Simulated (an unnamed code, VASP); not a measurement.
GaP: VASP beside the unnamed code

Contents of POSCAR:

```
GaP
1.0
    1.9150641947      1.1056628267      6.3577509527
   -1.9150641947      1.1056628267      6.3577509527
    0.0000000000     -2.2113256583      6.3577509518
Ga P
2 2
Direct
    0.4357902565      0.4357902565      0.4357902565
    0.5642097435      0.5642097435      0.5642097435
    0.0578063680      0.0578063680      0.0578063680
    0.9421936320      0.9421936320      0.9421936320
```

The input INCAR.step1:

```
ALGO = Normal
EDIFF = 1E-5
ENCUT = 550
GGA = PE
GGA_COMPAT = F
ISMEAR = 0
LASPH = T
LCHARG = F
LREAL = F
LWAVE = T
NBANDS = 26
NELM = 120
PREC = Accurate
SIGMA = 0.02
```

The input INCAR.step2:

```
ALGO = Normal
EDIFF = 1E-6
ENCUT = 550
GGA_COMPAT = F
ISIF = 2
ISMEAR = 0
ISTART = 1
LASPH = T
LCHARG = T
LELF = T
LMIXTAU = T
LREAL = F
LVHAR = T
LWAVE = F
METAGGA = R2SCAN
NBANDS = 26
NELM = 120
PREC = Accurate
SIGMA = 0.02
```

KPOINTS

```
k-points
0
Gamma
  9 9 9
```

Input for the unnamed code:

```yaml
crystal:
  lattice:
    - [1.9150641947, 1.1056628267, 6.3577509527]
    - [-1.9150641947, 1.1056628267, 6.3577509527]
    - [0.0, -2.2113256583, 6.3577509518]
  atoms:
    - { symbol: Ga, position: [0.4357902565, 0.4357902565, 0.4357902565] }
    - { symbol: Ga, position: [0.5642097435, 0.5642097435, 0.5642097435] }
    - { symbol: P, position: [0.057806368, 0.057806368, 0.057806368] }
    - { symbol: P, position: [0.942193632, 0.942193632, 0.942193632] }
basis:
  ecutwfc: 500
kpoints:
  mp_grid: { grid: [9, 9, 9] }
hamiltonian:
  xc: r2scan
  pseudopotentials: { kind: paw, paw: { folder: soft_1 } }
scf:
  occupations: { method: gaussian, width: 0.02 }
output:
  forces: true
  stress: true
  eigenvalues: true
```

Alike in both runs: task single point; functional r2SCAN; k mesh 9 × 9 × 9; occupations gaussian, width 0.02 eV; no spin polarisation.

```csv
,VASP,unnamed code
version,VASP 6.6.1,unnamed code
potentials or method,"VASP PAW PBE potentials, release 64 (Ga_d, P)","scalar-relativistic, plane waves, PAW"
plane-wave cutoff (eV),550,500
valence electrons in the cell,36,36
```

VASP gave:

| Item | Value |
| --- | --- |
| gap on the k mesh at the Fermi level (eV) | 1.12 |
| least direct gap on the mesh (eV) | 1.62 |
| pressure (GPa) | 0.5 |
| traceless stress, the component that is largest in VASP (GPa) | -0.33 |
| rms of the force components (eV/Å) | 0.048 |

Estimate the unnamed code's values.

gap on the k mesh at the Fermi level (eV): 1.11; least direct gap on the mesh (eV): 1.62; pressure (GPa): 0.7; traceless stress, the component that is largest in VASP (GPa): -0.15; rms of the force components (eV/Å): 0.021.

VASP's potentials were made for PBE, not for r2SCAN. Atom by atom the forces differ by 0.028 eV/Å (rms over components). The functional is the same, so the differences come from potentials, cutoffs and numerics.

Cost of the runs:

- unnamed code: 37 s of wall time on 2 threads of an AMD EPYC (Zen 3), started by `dft run input.yaml --threads 2 --pin off --max-ram 5120MiB --backend cpu --events-out ev --progress --plain --runs-dir out`.

Each time is that of a single run on a host shared with other jobs, which can slow it. A run may also have computed things that aren't shown. The unnamed code was a development build. These times show the scale of the cost.
